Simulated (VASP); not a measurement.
# Li (Im-3m) in VASP: single point with PBE

Aim: the single point of Li with PBE.

Program: VASP 6.6.1. These are calculated values, not measurements. Logs are shortened: lines on timing, memory, paths and dates and some standing lists are left out, and cuts for length are marked.

## Step 1: The cell of the first run

Symmetry: Im-3m, No. 229, cubic system. The conventional cell has a = 3.434 Å, b = 3.434 Å, c = 3.434 Å, α = 90.00°, β = 90.00°, γ = 90.00°. Within 3.9 Å of Li (site symmetry m-3m) lie 14 Li at 2.97 to 3.43 Å.

## Step 2: Single point, PBE

The input, INCAR:

```
PREC = Accurate
ENCUT = 750
EDIFF = 1E-6
ISMEAR = 1
SIGMA = 0.1
LREAL = F
LASPH = T
NELM = 120
ALGO = Normal
ISIF = 2
LWAVE = F
LCHARG = F
GGA = PE
NBANDS = 10
GGA_COMPAT = F
```

The input, KPOINTS:

```
Automatic mesh
0
Gamma
  20 20 20
```

The input, POSCAR:

```
Li
1.0
    3.4336063082      0.0000000000      0.0000000000
    0.0000000000      3.4336063082      0.0000000000
    0.0000000000      0.0000000000      3.4336063082
Li
2
Direct
    0.0000000000      0.0000000000      0.0000000000
    0.5000000000      0.5000000000      0.5000000000
```

Potentials or basis: VASP PAW PBE potentials, release 64 (Li_sv).

Launch:

```sh
> cat potpaw_PBE.64/Li_sv/POTCAR > POTCAR
> mpirun -np 1 vasp_std > vasp.out
```

OUTCAR:

```text
PREC = Accurate
   ENCUT = 750
   EDIFF = 1E-6
   ISMEAR = 1
   LREAL = F
   LASPH = T
   NELM = 120
   ISIF = 2
   GGA = PE

 ion  position               nearest neighbor table
   1  0.000  0.000  0.000-
   2  0.500  0.500  0.500-

  LATTYP: Found a simple cubic cell.
 ALAT       =     3.4336063082

  Lattice vectors:

 A1 = (   3.4336063082,   0.0000000000,   0.0000000000)
 A2 = (   0.0000000000,   3.4336063082,   0.0000000000)
 A3 = (   0.0000000000,   0.0000000000,   3.4336063082)

Analysis of symmetry for initial positions (statically):
=====================================================================
 Subroutine PRICEL returns following result:

  LATTYP: Found a body centered cubic cell.
 ALAT       =     3.4336063082

  Lattice vectors:

 A1 = (   1.7168031541,   1.7168031541,  -1.7168031541)
 A2 = (  -1.7168031541,   1.7168031541,   1.7168031541)
 A3 = (   1.7168031541,  -1.7168031541,   1.7168031541)

   2 primitive cells build up your supercell.

 Routine SETGRP: Setting up the symmetry group for a
 simple cubic supercell.

 Subroutine GETGRP returns: Found 48 space group operations
 (whereof 48 operations were pure point group operations)
 out of a pool of 48 trial point group operations.

The static configuration has the point symmetry O_h .

Analysis of symmetry for dynamics (positions and initial velocities):
=====================================================================
 Subroutine PRICEL returns following result:

  LATTYP: Found a body centered cubic cell.
 ALAT       =     3.4336063082

  Lattice vectors:

 A1 = (   1.7168031541,   1.7168031541,  -1.7168031541)
 A2 = (  -1.7168031541,   1.7168031541,   1.7168031541)
 A3 = (   1.7168031541,  -1.7168031541,   1.7168031541)

   2 primitive cells build up your supercell.

 Routine SETGRP: Setting up the symmetry group for a
 simple cubic supercell.

 Subroutine GETGRP returns: Found 48 space group operations
 (whereof 48 operations were pure point group operations)
 out of a pool of 48 trial point group operations.

The dynamic configuration has the point symmetry O_h .

 Subroutine INISYM returns: Found 48 space group operations
 (whereof 48 operations are pure point group operations),
 and found     2 'primitive' translations

----------------------------------------------------------------------------------------

                                     Primitive cell

  volume of cell :      20.2405

  direct lattice vectors                    reciprocal lattice vectors
     1.716803154  1.716803154 -1.716803154     0.291238980  0.291238980  0.000000000
    -1.716803154  1.716803154  1.716803154    -0.000000000  0.291238980  0.291238980
     1.716803154 -1.716803154  1.716803154     0.291238980  0.000000000  0.291238980

  length of vectors
     2.973590289  2.973590289  2.973590289     0.411874116  0.411874116  0.411874116

  position of ions in fractional coordinates (direct lattice)
     0.000000000  0.000000000  0.000000000

  ion indices of the primitive-cell ions
   primitive index   ion index
                 1           1

----------------------------------------------------------------------------------------

 KPOINTS: Automatic mesh

Automatic generation of k-mesh.
 Grid dimensions read from file:
 generate k-points for:   20   20   20

 Generating k-lattice:

  Cartesian coordinates                     Fractional coordinates (reciprocal lattice)
     0.014561949  0.000000000  0.000000000     0.050000000  0.000000000  0.000000000
     0.000000000  0.014561949  0.000000000     0.000000000  0.050000000  0.000000000
     0.000000000  0.000000000  0.014561949     0.000000000  0.000000000  0.050000000

  Length of vectors
     0.014561949  0.014561949  0.014561949

  Shift w.r.t. Gamma in fractional coordinates (k-lattice)
     0.000000000  0.000000000  0.000000000

 Subroutine IBZKPT returns following result:
 ===========================================

 Found    286 irreducible k-points:

 Following reciprocal coordinates:
            Coordinates               Weight
  0.000000  0.000000  0.000000      1.000000
  0.050000  0.000000  0.000000      6.000000
  0.100000  0.000000  0.000000      6.000000
  0.150000  0.000000  0.000000      6.000000
  0.200000  0.000000  0.000000      6.000000
  0.250000  0.000000  0.000000      6.000000
[... 16 lines left out ...]
  0.150000  0.100000  0.000000     24.000000
  0.200000  0.100000  0.000000     24.000000
 [... further k-points ...]
   k-points           NKPTS =    286   k-points in BZ     NKDIM =    286   number of bands    NBANDS=     10
   number of dos      NEDOS =    301   number of ions     NIONS =      2
   total plane-waves  NPLWV =  32768
   dimension x,y,z NGX =    32 NGY =   32 NGZ =   32
   dimension x,y,z NGXF=    64 NGYF=   64 NGZF=   64
   ions per type =               2
   NGX,Y,Z   is equivalent  to a cutoff of  15.49, 15.49, 15.49 a.u.
   NGXF,Y,Z  is equivalent  to a cutoff of  30.99, 30.99, 30.99 a.u.
 SYSTEM =  unknown system
   PREC   = accura    normal or accurate (medium, high low for compatibility)
   ISTART =      0    job   : 0-new  1-cont  2-samecut
   ICHARG =      2    charge: 1-file 2-atom 10-const
   ISPIN  =      1    spin polarized calculation?
   LNONCOLLINEAR =      F non collinear calculations
   LSORBIT =      F    spin-orbit coupling
   LASPH  =      T    aspherical Exc in radial PAW
   ENCUT  =  750.0 eV  55.12 Ry    7.42 a.u.   7.67  7.67  7.67*2*pi/ulx,y,z
   NELM   =    120;   NELMIN=  2; NELMDL= -5     # of ELM steps
   EDIFF  = 0.1E-05   stopping-criterion for ELM
   LREAL  =      F    real-space projection
   EDIFFG = 0.1E-04   stopping-criterion for IOM
   NSW    =      0    number of steps for IOM
   IBRION =     -1    ionic relax: 0-MD 1-quasi-New 2-CG
   NFREE  =      0    steps in history (QN), initial steepest desc. (CG)
   ISIF   =      2    stress and relaxation
   ISYM   =      2    0-nonsym 1-usesym 2-fastsym
   POTIM  = 0.5000    time-step for ionic-motion
   TEBEG  =    0.0;   TEEND  =   0.0 temperature during run
   PSTRESS=    0.0 pullay stress
   NELECT =       6.0000    total number of electrons
   NUPDOWN=      -1.0000    fix difference up-down
   EMIN   =  10.00;   EMAX   =-10.00  energy-range for DOS
   EFERMI =   0.00;   METHOD = LEGACY
   ISMEAR =     1;   SIGMA  =   0.10  broadening in eV -4-tet -1-fermi 0-gaus
   EFERMI_NEDOS =   21; number of points for ismear=-14 and -15
   IALGO  =     38    algorithm
   IMIX   =      4    mixing-type and parameters
     AMIX     =   0.40;   BMIX     =  1.00
     AMIX_MAG =   1.60;   BMIX_MAG =  1.00
  volume/ion in A,a.u.               =      20.24       136.59
  Fermi-wavevector in a.u.,A,eV,Ry     =   0.866379  1.637220 10.212712  0.750613
  Thomas-Fermi vector in A             =   1.984760
   LORBIT       =      0    0 simple, 1 ext, 2 COOP (PROOUT), +10 PAW based schemes
   GGA     = PE    functional components
   LHFCALC =     F    Hartree Fock is set to
   AEXX    =    0.0000 exact exchange contribution
   IVDW    =     0    specifies the selected vdW correction
   LEPSILON=     F    determine dielectric tensor
   LRPA    =     F    only Hartree local field effects (RPA)
 non-spin polarized calculation
 Methfessel and Paxton  Order N= 1 SIGMA  =   0.10
  energy-cutoff  :      750.00
  volume of cell :       40.48
 maximum number of plane-waves:      1924
 NGX is ok and might be reduce to    32

 number of electron       6.0000007 magnetization

 Free energy of the ion-electron system (eV)
  ---------------------------------------------------
  ext. energy  EPLUGINS =         0.00000000
  ---------------------------------------------------
  free energy    TOTEN  =        -3.80886518 eV

  energy without entropy =       -3.80838656  energy(sigma->0) =       -3.80870564

 E-fermi :   0.6478     XC(G=0):  -7.0479

 val. band max:        0.6448856259   @ k =   0.4000   0.1000   0.0000
 cond. band min:       0.6492833114   @ k =   0.5000   0.4000   0.0000
 fundamental gap:      0.0043976855
 Fermi energy:         0.6478444663

 k-point     1 :       0.0000    0.0000    0.0000
  band No.  band energies     occupation
      1     -45.8903      2.00000
      2     -45.8575      2.00000
      3      -2.9453      2.00000
      4       6.1551      0.00000
      5       6.1551      0.00000
      6       6.1551      0.00000
      7       8.4091      0.00000
      8       8.4091      0.00000
      9      14.5582      0.00000
     10      15.2495      0.00000

 k-point     2 :       0.0500    0.0000    0.0000
  band No.  band energies     occupation
      1     -45.8901      2.00000
      2     -45.8577      2.00000
      3      -2.9215      2.00000
      4       5.7693      0.00000
      5       6.1857      0.00000
      6       6.1857      0.00000
      7       8.4409      0.00000
      8       8.8389      0.00000
      9      14.2571      0.00000
     10      15.1150      0.00000

 k-point     3 :       0.1000    0.0000    0.0000
  band No.  band energies     occupation
      1     -45.8894      2.00000
      2     -45.8582      2.00000
      3      -2.8502      2.00000
      4       5.0069      0.00000
      5       6.2776      0.00000
      6       6.2776      0.00000
      7       8.5365      0.00000
      8       9.7260      0.00000
      9      14.2479      0.00000
     10      14.7276      0.00000
[... 248 lines left out ...]
 k-point    23 :       0.1500    0.1000    0.0000
  band No.  band energies     occupation
      1     -45.8874      2.00000
      2     -45.8596      2.00000
      3      -2.6363      2.00000
      4       4.1353      0.00000
      5       5.5504      0.00000
      6       6.5526      0.00000
      7       9.6323      0.00000
      8      11.1528      0.00000
      9      13.2668      0.00000
     10      13.9816      0.00000

 k-point    24 :       0.2000    0.1000    0.0000
  band No.  band energies     occupation
      1     -45.8859      2.00000
      2     -45.8606      2.00000
      3      -2.4695      2.00000
      4       3.3850      0.00000
      5       5.7161      0.00000
      6       6.7660      0.00000
      7       9.8955      0.00000
      8      12.0722      0.00000
      9      12.5008      0.00000
     10      13.3922      0.00000

 [... further k-points ...]

------------------------ aborting loop because EDIFF is reached ----------------------------------------

  FORCE on cell =-STRESS in cart. coord.  units (eV):
  Direction    XX          YY          ZZ          XY          YZ          ZX
  --------------------------------------------------------------------------------------
  -------------------------------------------------------------------------------------
  Total       -0.0281962     -0.0281962     -0.0281962      0.0000000      0.0000000     -0.0000000
  in kB       -1.1159613     -1.1159613     -1.1159613      0.0000000      0.0000000     -0.0000000
  external PRESSURE =      -1.1159613 kB  Pullay stress =       0.0000000 kB

 VOLUME and BASIS-vectors are now :
 -----------------------------------------------------------------------------
  energy-cutoff  :      750.00
  volume of cell :       40.48
      direct lattice vectors                 reciprocal lattice vectors
     3.433606308  0.000000000  0.000000000     0.291238980  0.000000000  0.000000000
     0.000000000  3.433606308  0.000000000     0.000000000  0.291238980  0.000000000
     0.000000000  0.000000000  3.433606308     0.000000000  0.000000000  0.291238980

 POSITION                                       TOTAL-FORCE (eV/Angst)
 -----------------------------------------------------------------------------------
      0.00000      0.00000      0.00000         0.000000      0.000000      0.000000
      1.71680      1.71680      1.71680        -0.000000     -0.000000     -0.000000
 -----------------------------------------------------------------------------------
    total drift:                                0.000000      0.000000     -0.000000

  FREE ENERGIE OF THE ION-ELECTRON SYSTEM (eV)
  ---------------------------------------------------
  free  energy   TOTEN  =        -3.8088651753 eV

  energy  without entropy=       -3.8083865550  energy(sigma->0) =       -3.80870564
```

It took 76 s on 1 thread of Intel Xeon 8481C, shared host; peak memory 0.27 GiB.

What came out:

```yaml
Free_energy: -3.8089 eV
Pressure: -0.1 GPa
Band_gap_on_the_k_mesh: zero (bands 3 and 4 overlap by 4.54 eV)
```

Levels at points of the mesh, in eV from the Fermi level:
```csv
k point,band 1,band 2,band 3,band 4,band 5,band 6,band 7
"(0.00, 0.00, 0.00)",-46.54,-46.51,-3.59,5.51,5.51,5.51,7.76
"(0.50, 0.00, 0.00)",-46.52,-46.52,-1.17,-1.17,8.53,8.53,8.53
"(0.50, 0.50, 0.00)",-46.52,-46.52,0.23,0.23,3.23,3.23,10.35
"(0.50, 0.50, 0.50)",-46.52,-46.52,3.37,3.37,3.37,3.37,3.37
```
